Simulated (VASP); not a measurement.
A run of VASP 6.6.1 is set up as follows.

The input INCAR:

```
SYSTEM = Si3Ge
PREC = Accurate
ENCUT = 500
EDIFF = 1E-6
ISMEAR = 0
SIGMA = 0.2
LREAL = .FALSE.
LASPH = .TRUE.
NELM = 120
ALGO = Normal
ISIF = 2
LWAVE = .FALSE.
LCHARG = .FALSE.
GGA = PE
NBANDS = 21
GGA_COMPAT = .FALSE.
```

The input KPOINTS:

```
Automatic mesh
0
G
  6 4 5
  0 0 0
```

Contents of POSCAR:

```
Si3Ge
1.0
    2.5217256624      0.0000000000      0.1478148122
    0.0000000000      7.4697880744      0.0000000000
   -0.2774577615      0.0000000000      4.9759342075
Si Ge
3 1
Direct
    0.0000000000      0.1568335617      0.0000000000
    0.0000000000      0.8431664383      0.0000000000
    0.0000000000      0.5000000000      0.5000000000
    0.0000000000      0.5000000000      0.0000000000
```

Potentials or basis: VASP PAW PBE potentials, release 64 (Si, Ge_d).

Command:

```bash
$ cat potpaw_PBE.64/Si/POTCAR potpaw_PBE.64/Ge_d/POTCAR > POTCAR
$ mpirun -np 1 vasp_std > vasp.out
```

(1) Estimate the largest force.

(2) Predict the band gap on the k mesh.

Answers

(1) 0.024 eV/Å.

(2) zero (bands 13 and 14 overlap by 1.41 eV).

Caveat: the k points lie up to 0.41 Å⁻¹ apart, too coarse for converged energies and pressures of a metal.

The PBE single point behind this (4 atoms in its input) took 78 s of wall time on one MPI rank of Intel Xeon 8481C. The host was shared with other jobs, which can slow a run.
